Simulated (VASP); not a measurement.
# GaN: single point with PBE

The system is GaN.

```xyz
12
Lattice="2.2535 -2.2535 0.0000 2.2535 0.0000 -2.2535 10.1408 8.4506 8.4506" Properties=species:S:1:pos:R:3 pbc="T T T"
Ga    3.5677   -0.9393   -0.9393
Ga    8.0747    8.0747    8.0747
Ga    3.5677    1.3142    1.3142
Ga    8.0747    3.5677    3.5677
Ga    3.5677    3.5677    3.5677
Ga    8.0747    5.8212    5.8212
N     6.9480    2.4410    2.4410
N     6.9480    0.1875    0.1875
N     6.9480    4.6945    4.6945
N    11.4550    6.9480    6.9480
N     6.9480    6.9480    6.9480
N     2.4410    0.1875    0.1875
```

```
Program                : VASP 6.6.1
Task                   : single point
Functional             : PBE
Potentials or basis    : VASP PAW PBE potentials, release 64 (Ga_d, N)
Cutoff                 : 520 eV
k mesh                 : 10 × 10 × 2
Occupations            : gaussian, width 0.05 eV
Spin                   : no spin polarisation
Dipole correction      : no
Further INCAR settings : ALGO = Normal; EDIFF = 1e-06; NBANDS = 66
```

- Pressure: 5.0 GPa
- Largest force: 1.097 eV/Å
- Band gap on the k mesh: 0.96 eV, direct

Forces on the atoms (eV/Å):
```
Ga  -0.730  0.311  0.311
Ga  -0.244 -0.585 -0.585
Ga   0.103  0.207  0.207
Ga   0.080  0.081  0.081
Ga   0.078  0.085  0.085
Ga   0.085  0.105  0.105
N   -0.082 -0.079 -0.079
N   -0.077 -0.041 -0.041
N   -0.077 -0.085 -0.085
N    0.930 -0.412 -0.412
N   -0.074 -0.156 -0.156
N    0.009  0.570  0.570
```

Stress tensor (GPa, compression positive):
```
0.46 1.46 1.46
1.46 7.27 4.06
1.46 4.06 7.27
```

Levels at points of the mesh, in eV from the valence-band top:
```csv
k point,band 50,band 51,band 52,band 53,band 54,band 55,band 56,band 57,band 58,band 59
"(0.00, 0.00, 0.00)",-0.49,-0.45,-0.26,-0.18,0.00,0.96,2.52,2.98,3.97,4.10
"(0.50, 0.00, 0.00)",-2.21,-2.00,-1.59,-1.30,-0.49,2.20,3.33,4.02,4.43,4.88
"(0.50, 0.50, 0.00)",-1.88,-1.70,-1.61,-1.22,-0.89,2.35,3.21,3.96,4.56,5.16
"(0.00, 0.00, 0.50)",-0.67,-0.48,-0.47,-0.21,-0.17,1.39,2.10,3.39,3.65,4.21
"(0.50, 0.00, 0.50)",-1.94,-1.74,-1.65,-1.27,-0.60,2.27,3.24,3.88,4.73,5.01
"(0.50, 0.50, 0.50)",-2.15,-1.94,-1.53,-1.26,-0.86,2.36,3.29,3.93,4.58,4.87
```

It took 11 min on 1 thread of Intel Xeon 6975P-C, on a shared host, peak memory 0.5 GiB.

Caveat: forces of over 1 eV/Å act on the atoms, so gaps and moduli don't describe the material at rest. A k mesh can miss the band edges.
